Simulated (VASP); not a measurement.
Here is a VASP 6.6.1 calculation.

INCAR

```
SYSTEM = MnV
ALGO     = Fast           ! electronic algorithm
EDIFF    = 1E-8           ! SCF threshold, eV
ENCUT    = 600            ! plane-wave cutoff, eV
GGA      = CA             ! functional
IBRION   = 6              ! ionic algorithm
ISIF     = 3              ! what is computed and relaxed
ISMEAR   = -1             ! smearing method
LASPH    = .True.         ! aspherical terms in the spheres
LCHARG   = .False.        ! write CHGCAR
LREAL    = .False.        ! projectors in reciprocal space
LWAVE    = .False.        ! write WAVECAR
NBANDS   = 20             ! bands
NELM     = 100            ! most SCF steps
NFREE    = 2            
NSW      = 1              ! ionic steps
POTIM    = 0.015          ! step
PREC     = Accurate       ! precision mode
SIGMA    = 0.15           ! smearing width, eV
```

The input KPOINTS:

```
k-points
0
Gamma
  14 14 14
  0 0 0
```

POSCAR

```
MnV
1.0
    2.8111210685      0.0000000000      0.0000000000
    0.0000000000      2.8111210685      0.0000000000
    0.0000000000      0.0000000000      2.8111210685
Mn V
1 1
Direct
    0.0000000000      0.0000000000      0.0000000000
    0.5000000000      0.5000000000      0.5000000000
```

Potentials or basis: VASP PAW LDA potentials, release 64 (Mn_pv, V_sv).

Command:

```console
$ cat potpaw_LDA.64/Mn_pv/POTCAR potpaw_LDA.64/V_sv/POTCAR > POTCAR
$ mpirun -np 1 vasp_std > vasp.out
```

(1) What does it give for the elastic constants C11, C12, C44?

(2) What does it give for the Voigt bulk modulus?

(3) What does it give for the highest phonon frequency at Γ?

Answers

(1) 542, 152, 91 GPa.

(2) 282 GPa.

(3) 260 cm⁻¹.

Caveat: the run has no spin polarisation.

Timing: the LDA elastic-constant run behind this (2 atoms in its input) needed 15 min on one MPI rank of Intel Xeon 6975P-C (Granite Rapids). The host was shared with other jobs.
